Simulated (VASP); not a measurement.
Input of a VASP 6.6.1 run:

File INCAR:

```
  PREC = Accurate
  ENCUT = 520
  EDIFF = 1E-6
  ISMEAR = 0
  SIGMA = 0.1
  LREAL = False
  LASPH = True
  NELM = 120
  ALGO = Normal
  ISIF = 2
  LWAVE = False
  LCHARG = False
  LDIPOL = True
  IDIPOL = 3
  DIPOL = 0.5 0.5 0.500
  GGA = PS
  NBANDS = 56
  GGA_COMPAT = False
  NELMDL = -8
```

File KPOINTS:

```
Automatic mesh
0
Gamma
  9 9 1
```

File POSCAR:

```
CoSi2
1.0
    3.7564884180      0.0000000000      0.0000000000
   -1.8782442090      3.2532143990      0.0000000000
    0.0000000000      0.0000000000     28.8022197732
Si Co
10 5
Direct
    0.0000000000      0.0000000000      0.2603965965
    0.3333333333      0.6666666667      0.3136417973
    0.6666666667      0.3333333333      0.3668869980
    0.0000000000      0.0000000000      0.4201321988
    0.3333333333      0.6666666667      0.4733773996
    0.6666666667      0.3333333333      0.5266226004
    0.0000000000      0.0000000000      0.5798678012
    0.3333333333      0.6666666667      0.6331130020
    0.6666666667      0.3333333333      0.6863582027
    0.0000000000      0.0000000000      0.7396034035
    0.6666666667      0.3333333333      0.2870191969
    0.3333333333      0.6666666667      0.3935095984
    0.0000000000      0.0000000000      0.5000000000
    0.6666666667      0.3333333333      0.6064904016
    0.3333333333      0.6666666667      0.7129808031
```

Potentials or basis: VASP PAW PBE potentials, release 64 (Si, Co).

Run with:

```console
$ cat potpaw_PBE.64/Si/POTCAR potpaw_PBE.64/Co/POTCAR > POTCAR
$ mpirun -np 1 vasp_std > vasp.out
```

(1) Estimate the largest force.

(2) Estimate the band gap on the k mesh.

## Answers

(1) 0.554 eV/Å.

(2) zero (an odd number of electrons rules out a gap without spin polarisation).

Caveat: the PAW data sets were made with another functional, which shifts forces and pressure a little; an odd number of electrons without spin polarisation forces a metal; a magnetic or distorted state may lie lower.

Timing: the PBEsol single point behind this (15 atoms in its input) took 31 min (wall time) on one MPI rank of Intel Xeon 8259CL. The host was shared, so the time is rough.
